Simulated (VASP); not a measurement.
# LaAl2SiW2: single point with PBE

LaAl2SiW2:

```
CELL_PARAMETERS angstrom
4.39436 0.00000 0.00000
0.00000 4.39436 0.00000
0.00000 0.00000 5.90852
ATOMIC_POSITIONS crystal
La 0.00000 0.00000 0.50000
Si 0.00000 0.00000 0.00000
Al 0.50000 0.50000 0.25370
Al 0.50000 0.50000 0.74630
W 0.00000 0.50000 0.00000
W 0.50000 0.00000 0.00000
```

```
Program                 : VASP 6.6.1
Task                    : single point
Functional              : PBE
Potentials or basis     : VASP PAW PBE potentials, release 64 (La, Si, Al, W_sv)
Cutoff                  : 520 eV
k mesh                  : 8 × 8 × 6
Occupations             : fermi-dirac, width 0.1 eV
Spin                    : no spin polarisation
Dipole correction       : no
k mesh for the DOS      : 12 × 12 × 9
Occupations for the DOS : tetrahedron
Further INCAR settings  : ALGO = Normal; EDIFF = 1e-07; NBANDS = 34
```

```json
{"Valence electrons inside the program's atomic spheres": "La 8.51; Si 2.02; Al 0.82; W 12.32"}
```

Levels at points of the mesh, in eV from the Fermi level:
```tsv
k point	band 22	band 23	band 24	band 25	band 26	band 27	band 28	band 29
(0.00, 0.00, 0.00)	-1.07	-0.37	0.38	0.48	0.48	0.68	1.93	1.93
(0.50, 0.00, 0.00)	-1.72	-1.47	-0.58	0.08	0.80	1.07	1.19	1.47
(0.50, 0.50, 0.00)	-1.21	-1.21	-0.68	-0.68	1.24	1.30	2.33	2.33
```

Run time: 18 min on 1 thread of Intel Xeon 8259CL, with other jobs on the host, peak memory 0.67 GiB.

Caveat: spin-orbit coupling is left out, which moves the levels of the heavy elements.
